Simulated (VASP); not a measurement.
A run of VASP 6.6.1 is set up as follows.

The input INCAR:

```
PREC     = Accurate       # precision mode
ENCUT    = 520            # plane-wave cutoff, eV
EDIFF    = 1E-6           # SCF threshold, eV
ISMEAR   = 0              # smearing method
SIGMA    = 0.03           # smearing width, eV
LREAL    = Auto         
LASPH    = T              # aspherical terms in the spheres
NELM     = 120            # most SCF steps
ALGO     = Normal         # electronic algorithm
ISIF     = 2              # what is computed and relaxed
LWAVE    = F              # write WAVECAR
LCHARG   = F              # write CHGCAR
GGA      = PE             # functional
IVDW     = 12             # dispersion correction
NBANDS   = 186            # bands
GGA_COMPAT= F            
NELMDL   = -8
```

Contents of KPOINTS:

```
regular mesh
0
Gamma
  1 1 1
```

File POSCAR:

```
Al24H3NO36
1.0
    9.5180000000      0.0000000000      0.0000000000
   -4.7590000000      8.2428300000      0.0000000000
    0.0000000000      0.0000000000     21.5063460000
Al O N H
24 36 1 3
Direct
    0.0000000000      0.0000000000      0.2169200000
    0.3363632265      0.1646241083      0.3004428325
   -0.0053369300     -0.0027896974      0.3520695519
    0.3333330000      0.1666670000      0.1162450000
    0.1666670000      0.3333330000      0.1941760000
    0.1658741411      0.3372564535      0.3161221334
    0.0000000000      0.5000000000      0.2169200000
    0.3341704535      0.6651895603      0.3056850221
   -0.0025260924      0.5006444552      0.3628814765
    0.3333330000      0.6666670000      0.1162450000
    0.1666670000      0.8333330000      0.1941760000
    0.1658130004      0.8332923065      0.3180777515
    0.5000000000      0.0000000000      0.2169200000
    0.8320745753      0.1678413480      0.3059378751
    0.5006236865      0.0006181666      0.3630880705
    0.8333330000      0.1666670000      0.1162450000
    0.6666670000      0.3333330000      0.1941760000
    0.6634850286      0.3354883464      0.3174307646
    0.5000000000      0.5000000000      0.2169200000
    0.8266214537      0.6633705612      0.3053629394
    0.5172330858      0.5191612994      0.3922817370
    0.8333330000      0.6666670000      0.1162450000
    0.6666670000      0.8333330000      0.1941760000
    0.6619231020      0.8283801767      0.3173203830
    0.1531200000      0.0000000000      0.1552100000
    0.0000000000      0.1531200000      0.1552100000
    0.3468800000      0.3468800000      0.1552100000
    0.4913801229      0.1742062545      0.3580187698
    0.3322995757      0.3286122976      0.3618122770
    0.1812732389      0.0117639282      0.3574627330
    0.0098223937      0.3343129375      0.2581509115
    0.1660035354      0.1765307294      0.2592129057
    0.3202806029      0.4847419672      0.2581801639
    0.1531200000      0.5000000000      0.1552100000
    0.0000000000      0.6531200000      0.1552100000
    0.3468800000      0.8468800000      0.1552100000
    0.4921524169      0.6694613503      0.3569931692
    0.3245914932      0.8207509892      0.3590657873
    0.1779863374      0.5049553969      0.3592404301
    0.0100523286      0.8373981762      0.2599614842
    0.1642979205      0.6765639525      0.2586103028
    0.3219919385      0.9867863993      0.2572490059
    0.6531200000      0.0000000000      0.1552100000
    0.5000000000      0.1531200000      0.1552100000
    0.8468800000      0.3468800000      0.1552100000
    0.9989164942      0.1780287778      0.3588696427
    0.8218795382      0.3199676880      0.3591704312
    0.6800777446      0.0041171299      0.3589052379
    0.5096492756      0.3320485629      0.2566476596
    0.6641746519      0.1758706287      0.2585491304
    0.8228328449      0.4887026506      0.2581218830
    0.6531200000      0.5000000000      0.1552100000
    0.5000000000      0.6531200000      0.1552100000
    0.8468800000      0.8468800000      0.1552100000
    0.9933795707      0.6764504935      0.3592493538
    0.8202263041      0.8165518771      0.3591582207
    0.6736184618      0.5045007833      0.3568241540
    0.5112641078      0.8353419724      0.2581100794
    0.6666157499      0.6799636688      0.2558568831
    0.8283429308      0.9913857724      0.2603233093
    0.4932672296      0.4877771742      0.4755784141
    0.2922352060      0.2584419369      0.3983697628
    0.4466742386      0.5443542440      0.5013765879
    0.5812730558      0.4836436255      0.5008727046
```

Potentials or basis: VASP PAW PBE potentials, release 64 (Al, O, N, H).

Run with:

```console
$ cat potpaw_PBE.64/Al/POTCAR potpaw_PBE.64/O/POTCAR potpaw_PBE.64/N/POTCAR potpaw_PBE.64/H/POTCAR > POTCAR
$ mpirun -np 1 vasp_gam > vasp.out
```

(1) What does it give for the dispersion energy per atom?

(2) Predict the largest force.

Answers

(1) -0.155 eV.

(2) 6.555 eV/Å.

Caveat: the k points lie up to 0.76 Å⁻¹ apart; there is no dipole correction, which matters where the two faces differ.

Time and hardware: the PBE+D3(BJ) single point behind this (64 atoms in its input) needed 26 min of wall time on one MPI rank of virtual AMD Turin. The host was shared with other jobs.
